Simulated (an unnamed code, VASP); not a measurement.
# One calculation of Sn, two programs

Contents of POSCAR:

```
Sn
1.0
    0.0000000000      2.8352927563      4.2529391345
    2.8352927563      0.0000000000      4.2529391345
    2.8352927563      2.8352927563      0.0000000000
Sn
2
Direct
    0.5000000000      0.5000000000      0.5000000000
    0.7500000000      0.7500000000      0.7500000000
```

INCAR.step1

```
SYSTEM = Sn
ALGO = Normal
EDIFF = 1E-4
ENCUT = 520
GGA = PE
ISMEAR = 0
LASPH = .True.
LCHARG = .False.
LREAL = .False.
LWAVE = .True.
NBANDS = 21
NELM = 60
PREC = Accurate
SIGMA = 0.15
```

File INCAR.step2:

```
SYSTEM = Sn
ALGO = Normal
EDIFF = 1E-6
ENCUT = 520
ISIF = 2
ISMEAR = 0
ISTART = 1
LASPH = .True.
LCHARG = .True.
LELF = .True.
LMIXTAU = .True.
LREAL = .False.
LVHAR = .True.
LWAVE = .False.
METAGGA = R2SCAN
NBANDS = 21
NELM = 60
PREC = Accurate
SIGMA = 0.15
```

KPOINTS

```
k-points
0
Gamma
  14 14 14
  0 0 0
```

Input for the unnamed code:

```yaml
crystal:
  lattice:
    - [0.0, 2.8352927563, 4.2529391345]
    - [2.8352927563, 0.0, 4.2529391345]
    - [2.8352927563, 2.8352927563, 0.0]
  atoms:
    - { symbol: Sn, position: [0.5, 0.5, 0.5] }
    - { symbol: Sn, position: [0.75, 0.75, 0.75] }
basis:
  ecutwfc: 500
kpoints:
  mp_grid: { grid: [14, 14, 14] }
hamiltonian:
  xc: r2scan
scf:
  occupations: { method: gaussian, width: 0.15 }
output:
  forces: true
  stress: true
  eigenvalues: true
```

Alike in both runs: task single point; functional r2SCAN; k mesh 14 × 14 × 14; occupations gaussian, width 0.15 eV; no spin polarisation.

|  | VASP | unnamed code |
| --- | --- | --- |
| version | VASP 6.6.1 | unnamed code |
| potentials or method | VASP PAW PBE potentials, release 64 (Sn_d) | scalar-relativistic, plane waves, PAW |
| plane-wave cutoff (eV) | 520 | 500 |
| valence electrons in the cell | 28 | 28 |

VASP gave:

| Property | Result |
| --- | --- |
| gap on the k mesh at the Fermi level (eV) | none |
| pressure (GPa) | 0.6 |
| traceless stress, the component that is largest in VASP (GPa) | -4.11 |

**Question.** Estimate the unnamed code's values.

**Answer.** gap on the k mesh at the Fermi level (eV): none; pressure (GPa): 0.6; traceless stress, the component that is largest in VASP (GPa): -4.13.

VASP's potentials were made for PBE, not for r2SCAN. A gap of «none» marks a metal or a gap that the smearing closes.

Run times:

- unnamed code: 67 s of wall time on 1 thread of an Intel Xeon at 2.5 GHz (Skylake/Cascade Lake), started by `dft run input.yaml --threads 1 --pin off --max-ram 2560MiB --backend cpu --events-out ev --progress --plain --runs-dir out`.

Each run was timed once on a host shared with other jobs, which can slow it. A time includes anything else that the run computed. The unnamed code was a development build.
